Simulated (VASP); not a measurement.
# Ru (P6_3/mmc) in VASP: single point with PBEsol+D4

Aim: the single point of Ru with PBEsol+D4.

All numbers are computed with VASP 6.6.1; they aren't measurements. Logs are shortened: lines on timing, memory, paths and dates and some standing lists are left out, and cuts for length are marked.

### Step 1. The cell of the first run

Symmetry: P6_3/mmc, No. 194, hexagonal system. Conventional cell: a = 2.681 Å, b = 2.681 Å, c = 4.240 Å, α = 90.00°, β = 90.00°, γ = 120.00°. Ru (site symmetry -6m2) has 12 Ru at 2.62 to 2.68 Å within 3.5 Å.

### Step 2. Single point, PBEsol+D4

Contents of INCAR:

```
SYSTEM = Ru
PREC = Accurate
ENCUT = 500
EDIFF = 1E-6
ISMEAR = 0
SIGMA = 0.1
LREAL = .FALSE.
LASPH = .TRUE.
NELM = 120
ALGO = Normal
ISIF = 2
LWAVE = .FALSE.
LCHARG = .TRUE.
GGA = PS
IVDW = 13
LELF = .TRUE.
LVHAR = .TRUE.
NBANDS = 21
GGA_COMPAT = .FALSE.
```

Contents of KPOINTS:

```
regular mesh
0
G
  18 18 10
  0 0 0
```

Contents of POSCAR:

```
Ru
1.0
    2.6805245964      0.0000000000      0.0000000000
   -1.3402622982      2.3214023960      0.0000000000
    0.0000000000      0.0000000000      4.2398746379
Ru
2
Direct
    0.3333333333      0.6666666667      0.2500000000
    0.6666666667      0.3333333333      0.7500000000
```

Potentials or basis: VASP PAW PBE potentials, release 64 (Ru_pv).

On the command line:

```sh
cat potpaw_PBE.64/Ru_pv/POTCAR > POTCAR
mpirun -np 1 vasp_std > vasp.out
```

OUTCAR:

```text
SYSTEM = Ru
   PREC = Accurate
   ENCUT = 500
   EDIFF = 1E-6
   ISMEAR = 0
   LREAL = .FALSE.
   LASPH = .TRUE.
   NELM = 120
   ISIF = 2
   GGA = PS
   IVDW = 13

 ion  position               nearest neighbor table
   1  0.333  0.667  0.250-   2 2.62   2 2.62   2 2.62   2 2.62   2 2.62   2 2.62
   2  0.667  0.333  0.750-   1 2.62   1 2.62   1 2.62   1 2.62   1 2.62   1 2.62

  LATTYP: Found a hexagonal cell.
 ALAT       =     2.6805245964
 C/A-ratio  =     1.5817331591

  Lattice vectors:

 A1 = (   2.6805245964,   0.0000000000,   0.0000000000)
 A2 = (  -1.3402622982,   2.3214023960,   0.0000000000)
 A3 = (   0.0000000000,   0.0000000000,   4.2398746379)

Analysis of symmetry for initial positions (statically):
=====================================================================
 Subroutine PRICEL returns:
 Original cell was already a primitive cell.

 Routine SETGRP: Setting up the symmetry group for a
 hexagonal supercell.

 Subroutine GETGRP returns: Found 24 space group operations
 (whereof 12 operations were pure point group operations)
 out of a pool of 24 trial point group operations.

The static configuration has the point symmetry D_3d.
 The point group associated with its full space group is D_6h.

Analysis of symmetry for dynamics (positions and initial velocities):
=====================================================================
 Subroutine PRICEL returns:
 Original cell was already a primitive cell.

 Routine SETGRP: Setting up the symmetry group for a
 hexagonal supercell.

 Subroutine GETGRP returns: Found 24 space group operations
 (whereof 12 operations were pure point group operations)
 out of a pool of 24 trial point group operations.

The dynamic configuration has the point symmetry D_3d.
 The point group associated with its full space group is D_6h.

 Subroutine INISYM returns: Found 24 space group operations
 (whereof 12 operations are pure point group operations),
 and found     1 'primitive' translations

----------------------------------------------------------------------------------------

                                     Primitive cell

  volume of cell :      26.3829

  direct lattice vectors                    reciprocal lattice vectors
     2.680524596  0.000000000  0.000000000     0.373061304  0.215387044  0.000000000
    -1.340262298  2.321402396  0.000000000     0.000000000  0.430774088  0.000000000
     0.000000000  0.000000000  4.239874638     0.000000000  0.000000000  0.235856030

  length of vectors
     2.680524596  2.680524596  4.239874638     0.430774088  0.430774088  0.235856030

[... 79 lines left out ...]
   NELM   =    120;   NELMIN=  2; NELMDL= -5     # of ELM steps
   EDIFF  = 0.1E-05   stopping-criterion for ELM
   LREAL  =      F    real-space projection
   EDIFFG = 0.1E-04   stopping-criterion for IOM
   NSW    =      0    number of steps for IOM
   IBRION =     -1    ionic relax: 0-MD 1-quasi-New 2-CG
   NFREE  =      0    steps in history (QN), initial steepest desc. (CG)
   ISIF   =      2    stress and relaxation
   ISYM   =      2    0-nonsym 1-usesym 2-fastsym
   POTIM  = 0.5000    time-step for ionic-motion
   TEBEG  =    0.0;   TEEND  =   0.0 temperature during run
   PSTRESS=    0.0 pullay stress
   NELECT =      28.0000    total number of electrons
   NUPDOWN=      -1.0000    fix difference up-down
   EMIN   =  10.00;   EMAX   =-10.00  energy-range for DOS
   EFERMI =   0.00;   METHOD = LEGACY
   ISMEAR =     0;   SIGMA  =   0.10  broadening in eV -4-tet -1-fermi 0-gaus
   EFERMI_NEDOS =   21; number of points for ismear=-14 and -15
   IALGO  =     38    algorithm
   IMIX   =      4    mixing-type and parameters
     AMIX     =   0.40;   BMIX     =  1.00
     AMIX_MAG =   1.60;   BMIX_MAG =  1.00
  volume/ion in A,a.u.               =      13.19        89.02
  Fermi-wavevector in a.u.,A,eV,Ry     =   1.669884  3.155624 37.940039  2.788514
  Thomas-Fermi vector in A             =   2.755479
   LORBIT       =      0    0 simple, 1 ext, 2 COOP (PROOUT), +10 PAW based schemes
   GGA     = PS    functional components
   LHFCALC =     F    Hartree Fock is set to
   AEXX    =    0.0000 exact exchange contribution
   IVDW    =    13    specifies the selected vdW correction
   LEPSILON=     F    determine dielectric tensor
   LRPA    =     F    only Hartree local field effects (RPA)
 non-spin polarized calculation
 Gauss-broadening in eV      SIGMA  =   0.10
  energy-cutoff  :      500.00
  volume of cell :       26.38
 maximum number of plane-waves:       699
 NGX is ok and might be reduce to    20

 number of electron      27.9999993 magnetization

 Free energy of the ion-electron system (eV)
  ---------------------------------------------------
  ext. energy  EPLUGINS =         0.00000000
  ---------------------------------------------------
  free energy    TOTEN  =       -20.34218020 eV

  energy without entropy =      -20.33346148  energy(sigma->0) =      -20.33782084

 E-fermi :  13.2262     XC(G=0): -14.4595

 val. band max:       13.2229888883   @ k =   0.1667   0.0000   0.4000
 cond. band min:      13.2265844683   @ k =   0.1667   0.1111   0.3000
 fundamental gap:      0.0035955800
 Fermi energy:        13.2261609189

 k-point     1 :       0.0000    0.0000    0.0000
  band No.  band energies     occupation
      1     -30.4828      2.00000
      2     -29.4493      2.00000
      3     -29.4493      2.00000
      4     -29.2619      2.00000
      5     -29.2619      2.00000
      6     -29.2171      2.00000
[... 565 lines left out ...]
     20      23.4812      0.00000
     21      24.6162      0.00000

 [... further k-points ...]

------------------------ aborting loop because EDIFF is reached ----------------------------------------

  DFT-D4 for vdW energy calculation

  Edisp (eV):   -0.62571

  FORCE on cell =-STRESS in cart. coord.  units (eV):
  Direction    XX          YY          ZZ          XY          YZ          ZX
  --------------------------------------------------------------------------------------
  -------------------------------------------------------------------------------------
  Total      -0.00600    -0.00600    -0.00744     0.00000    -0.00000    -0.00000
  in kB      -0.36425    -0.36425    -0.45184     0.00000    -0.00000    -0.00000
  external pressure =       -0.39 kB  Pullay stress =        0.00 kB

 VOLUME and BASIS-vectors are now :
 -----------------------------------------------------------------------------
  energy-cutoff  :      500.00
  volume of cell :       26.38
      direct lattice vectors                 reciprocal lattice vectors
     2.680524596  0.000000000  0.000000000     0.373061304  0.215387044  0.000000000
    -1.340262298  2.321402396  0.000000000     0.000000000  0.430774088  0.000000000
     0.000000000  0.000000000  4.239874638     0.000000000  0.000000000  0.235856030

 POSITION                                       TOTAL-FORCE (eV/Angst)
 -----------------------------------------------------------------------------------
     -0.00000      1.54760      1.05997        -0.000000      0.000000      0.000000
      1.34026      0.77380      3.17991         0.000000     -0.000000      0.000000
 -----------------------------------------------------------------------------------
    total drift:                               -0.000000      0.000000     -0.000000

  FREE ENERGIE OF THE ION-ELECTRON SYSTEM (eV)
  ---------------------------------------------------
  free  energy   TOTEN  =       -20.9678872775 eV

  energy  without entropy=      -20.9591685638  energy(sigma->0) =      -20.96352792
```

stdout:

```text
POSCAR found type information on POSCAR Ru
 POSCAR found :  1 types and       2 ions
 scaLAPACK will be used
 -----------------------------------------------------------------------------
|                                                                             |
|                                                                             |
|     You enforced a specific xc type in the INCAR file but a different       |
|     I HOPE YOU KNOW WHAT YOU ARE DOING!                                     |
|                                                                             |
 -----------------------------------------------------------------------------

 LDA part: xc-table for (Slater+PW92), standard interpolation
 POSCAR, INCAR and KPOINTS ok, starting setup
 FFT: planning ... GRIDC
 FFT: planning ... GRID_SOFT
 FFT: planning ... GRID
 WAVECAR not read
 entering main loop
```

Run time: 69 s. Hardware: 1 thread of Intel Xeon 8481C, shared host; peak memory 0.21 GiB.

What came out:

* Free energy: -20.9679 eV
* Pressure: 0.0 GPa
* Band gap on the k mesh: zero (bands 14 and 15 overlap by 3.27 eV)
* Dispersion energy per atom: -0.313 eV

Levels at points of the mesh, in eV from the Fermi level:
| k point | band 10 | band 11 | band 12 | band 13 | band 14 | band 15 | band 16 | band 17 | band 18 | band 19 |
| --- | --- | --- | --- | --- | --- | --- | --- | --- | --- | --- |
| (0.00, 0.00, 0.00) | -2.71 | -2.52 | -1.99 | -1.99 | -1.45 | -1.45 | 1.25 | 1.25 | 1.28 | 10.23 |
| (0.50, 0.00, 0.00) | -3.15 | -2.15 | -1.87 | -1.58 | 1.52 | 1.96 | 2.04 | 4.23 | 6.32 | 10.25 |
| (0.00, 0.00, 0.50) | -2.89 | -2.89 | -2.89 | -2.82 | -2.82 | 0.59 | 0.59 | 0.59 | 0.59 | 10.26 |
| (0.50, 0.00, 0.50) | -4.73 | -1.10 | -1.10 | 0.46 | 0.46 | 1.79 | 1.79 | 3.49 | 3.49 | 10.24 |

Caveat: the PAW data sets were made with another functional, which shifts forces and pressure a little.
